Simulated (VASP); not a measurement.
Runs of VASP 6.6.1 on In2Sb. The structure is that of space group P6_3/mmc (No. 194), or close to it. The cells are those of the table. 

```tsv
cell	gap on the mesh (eV)	pressure (GPa)
a = 5.253, b = 5.253, c = 6.447 Å, angles 90.0, 90.0, 120.0°, 6 atoms	none	(a)
a = 5.578, b = 5.578, c = 6.447 Å, angles 90.0, 90.0, 120.0°, 6 atoms	none	-2.2
a = 5.253, b = 5.253, c = 6.544 Å, angles 90.0, 90.0, 120.0°, 6 atoms	none	(b)
a = 5.415, b = 5.415, c = 6.641 Å, angles 90.0, 90.0, 120.0°, 6 atoms	none	-1.1
a = 5.253, b = 5.253, c = 6.351 Å, angles 90.0, 90.0, 120.0°, 6 atoms	none	4.0
```

Alike in all rows: task single point; level r2SCAN; potentials or basis VASP PAW PBE potentials, release 64 (In_d, Sb); no spin polarisation; k mesh 12 × 12 × 8; cutoff (eV) 550; smearing gaussian 0.15 eV.

Task: Estimate the missing entries.

Result: (a) 3.3; (b) 2.5.

Caveats: the PAW data sets were made with another functional, which shifts forces and pressure a little; spin-orbit coupling is left out, which moves the levels of the heavy elements; the cell stands under pressure (at least some runs).

A k mesh can miss the band edges, and the runs leave out spin-orbit coupling on In, Sb.

A gap of «none» marks levels without a gap at the run's occupations.

Run times: 5 timed runs behind this (r2SCAN single point; inputs of 6 atoms) took 44 to 80 min of wall time each (median 54 min), on one MPI rank of virtual AMD Turin. Launch command: `mpirun -np 1 vasp_std > vasp.out`. The hosts were shared with other jobs.
